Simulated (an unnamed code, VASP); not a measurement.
## Two plane-wave programs on Li3Ta2O

```xyz
6
Lattice="5.4245 0.0000 0.0000 -2.7122 4.6978 0.0000 0.0000 0.0000 3.0411" Properties=species:S:1:pos:R:3 pbc="T T T"
Li   -1.3561    2.3489    0.0000
Li    2.7122    0.0000    0.0000
Li    1.3561    2.3489    0.0000
Ta    0.0000    3.1318    1.5206
Ta    2.7122    1.5659    1.5206
O     0.0000    0.0000    1.5206
```

Change from the starting cell: species swapped into the ScB2Ir3 type (P6/mmm, No. 191).

Alike in both runs: task relaxation of cell and atoms; functional PBE; k mesh 6 × 6 × 6; occupations gaussian, width 0.1 eV; no spin polarisation.

```csv
,VASP,unnamed code
version,VASP 6.6.1,unnamed code
potentials or method,"VASP PAW PBE potentials, release 64 (Li_sv, Ta_pv, O)","scalar-relativistic, plane waves, PAW"
plane-wave cutoff (eV),750,420
valence electrons in the cell,37,41
```

The unnamed code gave:

```
gap on the k mesh at the Fermi level, each at its own relaxed structure (eV)  : none
relaxed volume (Å³/atom)                                                      : 16.15
relaxed length of the cell vector where the two differ most in proportion (Å) : 5.196
```

Q: What did VASP give for the same quantities?

A: gap on the k mesh at the Fermi level, each at its own relaxed structure (eV): none; relaxed volume (Å³/atom): 15.32; relaxed length of the cell vector where the two differ most in proportion (Å): 4.837.

A gap of «none» marks a metal or a gap that the smearing closes. One of these differences is far larger than is usual between the two programs; its cause wasn't traced. VASP's potentials hold 37 valence electrons a cell and the unnamed code's 41, so a difference there can come from the potentials and not from the codes.

Neither program's run includes spin-orbit coupling. Noted on VASP's run: the volume moved by over 15 %.

How long it took:

|  | VASP | unnamed code |
| --- | --- | --- |
| wall time | not given | 145 s |
| run on | 1 core | 1 thread |
| processor | virtual AMD Turin | Arm Neoverse N1 |
| launch command | `mpirun -np 1 vasp_std > vasp.out` | `dft run input.yaml --threads 1 --pin off --max-ram 2560MiB --backend cpu --events-out ev --progress --plain --runs-dir out` |

Each time is that of a single run on a shared host, so it is rough. The unnamed code's time covers its whole relaxation, of 21 steps. The unnamed code was a development build. These times show the scale of the cost.
